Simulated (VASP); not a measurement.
# WSe2 in VASP: settings compared

WSe2 is run at these levels: LDA, PBEsol, PBE; tasks: single point.

Everything below comes from runs of VASP 6.6.1. Logs are shortened: lines on timing, memory, paths and dates and some standing lists are left out, and cuts for length are marked.

## Step 1: The cell of the first run

The cell holds a slab with vacuum, 3 atoms: a = 3.320 Å, b = 3.320 Å, c = 26.713 Å, α = 90.00°, β = 90.00°, γ = 120.00°.

## Step 2: Single point, LDA

The input, INCAR:

```
SYSTEM = WSe2
PREC     = Accurate       ! precision mode
ENCUT    = 400            ! plane-wave cutoff, eV
EDIFF    = 1E-6           ! SCF threshold, eV
ISMEAR   = 0              ! smearing method
SIGMA    = 0.02           ! smearing width, eV
LREAL    = .False.        ! projectors in reciprocal space
LASPH    = .True.         ! aspherical terms in the spheres
NELM     = 120            ! most SCF steps
ALGO     = Normal         ! electronic algorithm
ISIF     = 2              ! what is computed and relaxed
LWAVE    = .False.        ! write WAVECAR
LCHARG   = .False.        ! write CHGCAR
LDIPOL   = .True.       
IDIPOL   = 3            
DIPOL    = 0.5 0.5 0.500
NBANDS   = 20             ! bands
GGA_COMPAT= .False.      
NELMDL   = -8
```

The input, KPOINTS:

```
Automatic mesh
0
Gamma
  12 12 1
  0 0 0
```

The input, POSCAR:

```
WSe2
1.0
    3.3201978420     -0.0000000030      0.0000000000
   -1.6600989180      2.8753756780      0.0000000000
    0.0000000000      0.0000000000     26.7128648110
W Se
1 2
Direct
    0.6666666667      0.3333333333      0.5000000254
    0.3333333333      0.6666666667      0.5628242689
    0.3333333333      0.6666666667      0.4371757311
```

Potentials or basis: VASP PAW LDA potentials, release 64 (W_sv, Se).

Command:

```sh
$ cat potpaw_LDA.64/W_sv/POTCAR potpaw_LDA.64/Se/POTCAR > POTCAR
$ mpirun -np 1 vasp_std > vasp.out
```

OUTCAR:

```text
SYSTEM = WSe2
   PREC = Accurate
   ENCUT = 400
   EDIFF = 1E-6
   ISMEAR = 0
   LREAL = .False.
   LASPH = .True.
   NELM = 120
   ISIF = 2
   NELMDL = -8

 ion  position               nearest neighbor table
   1  0.667  0.333  0.500-   2 2.55   2 2.55   2 2.55   3 2.55   3 2.55   3 2.55
   2  0.333  0.667  0.563-   1 2.55   1 2.55   1 2.55
   3  0.333  0.667  0.437-   1 2.55   1 2.55   1 2.55

  LATTYP: Found a hexagonal cell.
 ALAT       =     3.3201978420
 C/A-ratio  =     8.0455641748

  Lattice vectors:

 A1 = (   3.3201978420,  -0.0000000030,   0.0000000000)
 A2 = (  -1.6600989180,   2.8753756780,   0.0000000000)
 A3 = (   0.0000000000,   0.0000000000,  26.7128648110)

Analysis of symmetry for initial positions (statically):
=====================================================================
 Subroutine PRICEL returns:
 Original cell was already a primitive cell.

 Routine SETGRP: Setting up the symmetry group for a
 hexagonal supercell.

 Subroutine GETGRP returns: Found 12 space group operations
 (whereof 12 operations were pure point group operations)
 out of a pool of 24 trial point group operations.

The static configuration has the point symmetry D_3h.

Analysis of symmetry for dynamics (positions and initial velocities):
=====================================================================
 Subroutine PRICEL returns:
 Original cell was already a primitive cell.

 Routine SETGRP: Setting up the symmetry group for a
 hexagonal supercell.

 Subroutine GETGRP returns: Found 12 space group operations
 (whereof 12 operations were pure point group operations)
 out of a pool of 24 trial point group operations.

The dynamic configuration has the point symmetry D_3h.

 Subroutine INISYM returns: Found 12 space group operations
 (whereof 12 operations are pure point group operations),
 and found     1 'primitive' translations

----------------------------------------------------------------------------------------

                                     Primitive cell

  volume of cell :     255.0228

  direct lattice vectors                    reciprocal lattice vectors
     3.320197842 -0.000000003  0.000000000     0.301186871  0.173890321  0.000000000
    -1.660098918  2.875375678  0.000000000     0.000000000  0.347780642  0.000000000
[... 83 lines left out ...]
   EDIFFG = 0.1E-04   stopping-criterion for IOM
   NSW    =      0    number of steps for IOM
   IBRION =     -1    ionic relax: 0-MD 1-quasi-New 2-CG
   NFREE  =      0    steps in history (QN), initial steepest desc. (CG)
   ISIF   =      2    stress and relaxation
   ISYM   =      2    0-nonsym 1-usesym 2-fastsym
   POTIM  = 0.5000    time-step for ionic-motion
   TEBEG  =    0.0;   TEEND  =   0.0 temperature during run
   PSTRESS=    0.0 pullay stress
   NELECT =      26.0000    total number of electrons
   NUPDOWN=      -1.0000    fix difference up-down
   EMIN   =  10.00;   EMAX   =-10.00  energy-range for DOS
   EFERMI =   0.00;   METHOD = LEGACY
   ISMEAR =     0;   SIGMA  =   0.02  broadening in eV -4-tet -1-fermi 0-gaus
   EFERMI_NEDOS =   21; number of points for ismear=-14 and -15
   IALGO  =     38    algorithm
   IMIX   =      4    mixing-type and parameters
     AMIX     =   0.40;   BMIX     =  1.00
     AMIX_MAG =   1.60;   BMIX_MAG =  1.00
  volume/ion in A,a.u.               =      85.01       573.66
  Fermi-wavevector in a.u.,A,eV,Ry     =   0.764785  1.445235  7.958003  0.584897
  Thomas-Fermi vector in A             =   1.864763
   LORBIT       =      0    0 simple, 1 ext, 2 COOP (PROOUT), +10 PAW based schemes
   GGA     = CA    functional components
   LHFCALC =     F    Hartree Fock is set to
   AEXX    =    0.0000 exact exchange contribution
   IVDW    =     0    specifies the selected vdW correction
   LEPSILON=     F    determine dielectric tensor
   LRPA    =     F    only Hartree local field effects (RPA)
 non-spin polarized calculation
 Gauss-broadening in eV      SIGMA  =   0.02
  energy-cutoff  :      400.00
  volume of cell :      255.02
 maximum number of plane-waves:      4719
 NGX is ok and might be reduce to    24

 number of electron      25.9999994 magnetization

 dipolmoment           0.000000      0.000000     -0.000007 electrons x Angstroem

 Free energy of the ion-electron system (eV)
  ---------------------------------------------------
  ext. energy  EPLUGINS =         0.00000000
  ---------------------------------------------------
  free energy    TOTEN  =       -24.06488264 eV

  energy without entropy =      -24.06488264  energy(sigma->0) =      -24.06488264

 E-fermi :  -2.5820     XC(G=0):  -3.0566

 val. band max:       -2.6954235087   @ k =   0.3333   0.3333   0.0000
 cond. band min:      -1.1547052580   @ k =   0.3333   0.3333   0.0000
 fundamental gap:      1.5407182507
 Fermi energy:        -2.5819883065

 k-point     1 :       0.0000    0.0000    0.0000
  band No.  band energies     occupation
      1     -76.3059      2.00000
      2     -40.7877      2.00000
      3     -40.6718      2.00000
      4     -40.6718      2.00000
      5     -17.3434      2.00000
      6     -16.1144      2.00000
[... 426 lines left out ...]
     19       3.7035      0.00000
     20       5.8912      0.00000

------------------------ aborting loop because EDIFF is reached ----------------------------------------

 vacuum level on the upper side and lower side of the slab       (xc-potential included)        -0.008        -0.007

  FORCE on cell =-STRESS in cart. coord.  units (eV):
  Direction    XX          YY          ZZ          XY          YZ          ZX
  --------------------------------------------------------------------------------------
  -------------------------------------------------------------------------------------
  Total       -2.5622473     -2.5622473     -2.0778741     -0.0000000      0.0000000      0.0000000
  in kB      -16.0972836    -16.0972836    -13.0542158     -0.0000000      0.0000000      0.0000000
  external PRESSURE =     -15.0829276 kB  Pullay stress =       0.0000000 kB

 VOLUME and BASIS-vectors are now :
 -----------------------------------------------------------------------------
  energy-cutoff  :      400.00
  volume of cell :      255.02
      direct lattice vectors                 reciprocal lattice vectors
     3.320197842 -0.000000003  0.000000000     0.301186871  0.173890321  0.000000000
    -1.660098918  2.875375678  0.000000000     0.000000000  0.347780642  0.000000000
     0.000000000  0.000000000 26.712864811     0.000000000  0.000000000  0.037435146

 POSITION                                       TOTAL-FORCE (eV/Angst)
 -----------------------------------------------------------------------------------
      1.66010      0.95846     13.35643        -0.000000      0.000000     -0.000000
      0.00000      1.91692     15.03465         0.000000     -0.000000     -0.611105
      0.00000      1.91692     11.67822         0.000000      0.000000      0.611105
 -----------------------------------------------------------------------------------
    total drift:                                0.000000     -0.000000     -0.001532

  FREE ENERGIE OF THE ION-ELECTRON SYSTEM (eV)
  ---------------------------------------------------
  free  energy   TOTEN  =       -24.0648826431 eV

  energy  without entropy=      -24.0648826431  energy(sigma->0) =      -24.06488264

 vacuum level on the upper side and lower side of the slab         2.695         2.695
```

OSZICAR:

```text
N       E                     dE             d eps       ncg     rms          rms(c)
DAV:   1     0.148523146542E+03    0.14852E+03   -0.11799E+04   944   0.812E+02
DAV:   2    -0.113903603441E+02   -0.15991E+03   -0.15606E+03  1048   0.204E+02
DAV:   3    -0.249477736757E+02   -0.13557E+02   -0.13491E+02  1084   0.579E+01
[... 17 lines left out ...]
DAV:  21    -0.240648628168E+02   -0.19191E-04   -0.12366E-06   768   0.426E-03    0.627E-04
DAV:  22    -0.240648749698E+02   -0.12153E-04   -0.33555E-07   692   0.133E-03    0.961E-04
DAV:  23    -0.240648792782E+02   -0.43084E-05   -0.98668E-08   704   0.875E-04    0.554E-04
DAV:  24    -0.240648822831E+02   -0.30049E-05   -0.11190E-07   656   0.764E-04    0.938E-05
DAV:  25    -0.240648826431E+02   -0.36005E-06   -0.56624E-09   548   0.249E-04
   1 F= -.24064883E+02 E0= -.24064883E+02  d E =-.167634E-17
```

stdout:

```text
POSCAR found type information on POSCAR W Se
 POSCAR found :  2 types and       3 ions
 scaLAPACK will be used
 LDA part: xc-table for (Slater(with rela. corr.)+CA(PZ))
 , standard interpolation
 POSCAR, INCAR and KPOINTS ok, starting setup
 FFT: planning ... GRIDC
 FFT: planning ... GRID_SOFT
 FFT: planning ... GRID
 WAVECAR not read
 entering main loop
```

It took 2.5 min on 1 thread of Intel Xeon 8481C, shared host; peak memory 0.27 GiB.

What came out:

| Property | Result |
| --- | --- |
| Free energy | -24.0649 eV |
| Largest force | 0.611 eV/Å |
| Band gap on the k mesh | 1.54 eV |

Forces on the atoms (eV/Å):
```
W    0.000  0.000  0.000
Se   0.000  0.000 -0.611
Se   0.000  0.000  0.611
```

Levels at points of the mesh, in eV from the valence-band top:
```tsv
k point	band 11	band 12	band 13	band 14	band 15	band 16
(0.00, 0.00, 0.00)	-1.22	-1.22	-0.31	2.90	2.90	3.08
(0.50, 0.00, 0.00)	-2.07	-0.93	-0.90	2.33	2.69	3.64
```

Caveat: spin-orbit coupling is left out, which moves the levels of the heavy elements.

## Step 3: Single point, PBEsol

The input, INCAR:

```
SYSTEM = WSe2
  PREC = Accurate
  ENCUT = 400
  EDIFF = 1E-6
  ISMEAR = 0
  SIGMA = 0.02
  LREAL = .FALSE.
  LASPH = .TRUE.
  NELM = 120
  ALGO = Normal
  ISIF = 2
  LWAVE = .FALSE.
  LCHARG = .FALSE.
  LDIPOL = .TRUE.
  IDIPOL = 3
  DIPOL = 0.5 0.5 0.500
  GGA = PS
  NBANDS = 20
  GGA_COMPAT = .FALSE.
  NELMDL = -8
```

The input, KPOINTS:

```
regular mesh
0
G
  12 12 1
  0 0 0
```

POSCAR is that of step 2.

Potentials or basis: VASP PAW PBE potentials, release 64 (W_sv, Se).

Command:

```sh
$ cat potpaw_PBE.64/W_sv/POTCAR potpaw_PBE.64/Se/POTCAR > POTCAR
$ mpirun -np 1 vasp_std > vasp.out
```

Run time: 3.3 min. Hardware: 1 thread of Intel Xeon 8481C, shared host; peak memory 0.33 GiB.

Results (log left out):

| Quantity | Value |
| --- | --- |
| Free energy | -23.2089 eV |
| Largest force | 0.361 eV/Å |
| Band gap on the k mesh | 1.54 eV |

Forces in eV/Å, atoms in the order of the input:
```
W    0.000  0.000  0.000
Se   0.000  0.000 -0.361
Se   0.000  0.000  0.361
```

Levels at points of the mesh, in eV from the valence-band top:
| k point | band 9 | band 10 | band 11 | band 12 | band 13 | band 14 | band 15 | band 16 | band 17 | band 18 |
| --- | --- | --- | --- | --- | --- | --- | --- | --- | --- | --- |
| (0.00, 0.00, 0.00) | -2.33 | -2.13 | -1.22 | -1.22 | -0.31 | 2.91 | 2.91 | 3.08 | 3.08 | 4.28 |
| (0.50, 0.00, 0.00) | -4.14 | -2.96 | -2.10 | -0.98 | -0.93 | 2.35 | 2.71 | 3.66 | 4.30 | 4.35 |

Caveat: the PAW data sets were made with another functional, which shifts forces and pressure a little; spin-orbit coupling is left out, which moves the levels of the heavy elements.

## Step 4: Single point, PBE

This run uses another cell than the first one.

The input, INCAR:

```
ALGO = Normal ; DIPOL = 0.5 0.5 0.500
EDIFF = 1E-6 ; ENCUT = 400
GGA = PE ; GGA_COMPAT = F
IDIPOL = 3 ; ISIF = 2
ISMEAR = 0 ; LASPH = T
LCHARG = T ; LDIPOL = T
LELF = T ; LREAL = F
LVACPOTAV = T ; LVHAR = T
LWAVE = F ; NBANDS = 20
NELM = 120 ; NELMDL = -8
PREC = Accurate ; SIGMA = 0.05
```

The input, KPOINTS:

```
k-points
0
Gamma
  12 12 1
```

The input, POSCAR:

```
WSe2
1.0
    3.3178532700      0.0000000000      0.0000000000
   -1.6589266300      2.8733452200      0.0000000000
    0.0000000000      0.0000000000     26.6504491110
W Se
1 2
Direct
    0.6666666700      0.3333333300      0.5000192586
    0.3333333300      0.6666666700      0.5623859009
    0.3333333300      0.6666666700      0.4376140991
```

Command:

```sh
$ cat potpaw_PBE.64/W_sv/POTCAR potpaw_PBE.64/Se/POTCAR > POTCAR
$ mpirun -np 1 vasp_std > vasp.out
```

It took 2.6 min on 1 thread of Intel Xeon (Emerald Rapids), shared host; peak memory 0.33 GiB.

The run converged. Its results:

* Free energy: -21.6166 eV
* Largest force: 0.341 eV/Å
* Band gap on the k mesh: 1.52 eV

Forces in eV/Å, atoms in the order of the input:
```
W    0.000  0.000 -0.015
Se   0.000  0.000  0.341
Se   0.000  0.000 -0.326
```

Levels at points of the mesh, in eV from the valence-band top:
```
           k point  band 10  band 11  band 12  band 13  band 14  band 15  band 16  band 17
(0.00, 0.00, 0.00)    -2.10    -1.28    -1.28    -0.27     2.93     2.93     3.13     3.13
(0.50, 0.00, 0.00)    -3.02    -2.08    -0.98    -0.97     2.35     2.74     3.73     4.38
```

Caveat: spin-orbit coupling is left out, which moves the levels of the heavy elements.

## Step 5: Single point, PBE

This run uses another cell than the first one.

The input, INCAR:

```
SYSTEM = WSe2
ALGO = Normal ; DIPOL = 0.5 0.5 0.438
EDIFF = 1E-6 ; ENCUT = 400
GGA = PE ; GGA_COMPAT = .FALSE.
IDIPOL = 3 ; ISIF = 2
ISMEAR = 0 ; LASPH = .TRUE.
LCHARG = .FALSE. ; LDIPOL = .TRUE.
LREAL = .FALSE. ; LWAVE = .FALSE.
NBANDS = 20 ; NELM = 120
NELMDL = -8 ; PREC = Accurate
SIGMA = 0.02
```

The input, KPOINTS:

```
k-points
0
G
  12 12 1
  0 0 0
```

The input, POSCAR:

```
WSe2
1.0
    3.3178532712     -0.0000000029      0.0000000000
   -1.6589266331      2.8733452204      0.0000000000
    0.0000000000      0.0000000000     30.4504491087
W Se
1 2
Direct
    0.6666666667      0.3333333333      0.4376091660
    0.3333333333      0.6666666667      0.4927501747
    0.3333333333      0.6666666667      0.3824681574
```

Command:

```sh
$ cat potpaw_PBE.64/W_sv/POTCAR potpaw_PBE.64/Se/POTCAR > POTCAR
$ mpirun -np 1 vasp_std > vasp.out
```

Run time: 1.9 min. Hardware: 1 thread of Intel Xeon (Emerald Rapids), shared host; peak memory 0.35 GiB.

It converged, with:

- Free energy: -21.6228 eV
- Largest force: 0.046 eV/Å
- Band gap on the k mesh: 1.56 eV

Forces on the atoms (eV/Å):
```
W    0.000  0.000  0.000
Se   0.000  0.000  0.046
Se   0.000  0.000 -0.046
```

Levels at points of the mesh, in eV from the valence-band top:
```tsv
k point	band 9	band 10	band 11	band 12	band 13	band 14	band 15	band 16	band 17	band 18
(0.00, 0.00, 0.00)	-2.33	-2.15	-1.23	-1.23	-0.33	2.90	2.90	3.07	3.07	4.22
(0.50, 0.00, 0.00)	-4.14	-2.96	-2.13	-0.98	-0.94	2.36	2.72	3.68	4.34	4.35
```

Caveat: spin-orbit coupling is left out, which moves the levels of the heavy elements.

## Step 6: Summary

```tsv
level	potentials or basis	cell	smearing	gap on the mesh (eV)	largest force (eV/Å)
LDA	VASP PAW LDA potentials, release 64 (W_sv, Se)	a = 3.320, b = 3.320, c = 26.713 Å, angles 90.0, 90.0, 120.0°, 3 atoms, atomic positions A	gaussian 0.02 eV	1.54	0.61
PBEsol	VASP PAW PBE potentials, release 64 (W_sv, Se)	a = 3.320, b = 3.320, c = 26.713 Å, angles 90.0, 90.0, 120.0°, 3 atoms, atomic positions A	gaussian 0.02 eV	1.54	0.36
PBE	VASP PAW PBE potentials, release 64 (W_sv, Se)	a = 3.318, b = 3.318, c = 26.650 Å, angles 90.0, 90.0, 120.0°, 3 atoms, atomic positions B	gaussian 0.05 eV	1.52	0.34
PBE	VASP PAW PBE potentials, release 64 (W_sv, Se)	a = 3.318, b = 3.318, c = 30.450 Å, angles 90.0, 90.0, 120.0°, 3 atoms, atomic positions C	gaussian 0.02 eV	1.56	0.05
```

Alike in all rows: task single point; no spin polarisation; k mesh 12 × 12 × 1; cutoff (eV) 400.

Caveats: spin-orbit coupling is left out, which moves the levels of the heavy elements; the PAW data sets were made with another functional, which shifts forces and pressure a little (at least some runs).

Absolute energies hang on the potentials; compare differences alone.
